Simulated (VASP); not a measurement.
A run of VASP 6.6.1 is set up as follows.

Contents of INCAR:

```
  ALGO = Normal
  EDIFF = 1E-8
  ENCUT = 400
  GGA_COMPAT = False
  ISIF = 2
  ISMEAR = -1
  LASPH = True
  LCHARG = False
  LEFG = True
  LREAL = False
  LWAVE = False
  NBANDS = 16
  NELM = 120
  PREC = Accurate
  SIGMA = 0.03
```

Contents of KPOINTS:

```
k-points
0
Gamma
  7 7 7
```

File POSCAR:

```
YSe
1.0
    0.0000000000      2.8750000000      2.8175000000
    2.8750000000      0.0000000000      2.8175000000
    2.8750000000      2.8750000000      0.0000000000
Y Se
1 1
Direct
    0.0000000000      0.0000000000      0.0000000000
    0.5000000000      0.5000000000      0.5000000000
```

Potentials or basis: VASP PAW LDA potentials, release 64 (Y_sv, Se).

Command:

```sh
$ cat potpaw_LDA.64/Y_sv/POTCAR potpaw_LDA.64/Se/POTCAR > POTCAR
$ mpirun -np 1 vasp_std > vasp.out
```

Predict the band gap on the k mesh.

zero (an odd number of electrons rules out a gap without spin polarisation).

What does it give for the pressure?

-2.9 GPa.

Stress tensor (GPa, compression positive):
```
-4.19  0.00  0.00
 0.00 -4.19  0.00
 0.00  0.00 -0.35
```

Caveat: the cell differs from its parent crystal (zz strain of -2 %); without QUAD_EFG the Cq values of the log hold for a quadrupole moment of 1 mb, not for the nuclei; an odd number of electrons without spin polarisation forces a metal; a magnetic or distorted state may lie lower.

The VASP run behind this (2 atoms in its input) took 32 s on one MPI rank of Intel Xeon 8481C. The host was shared with other jobs.
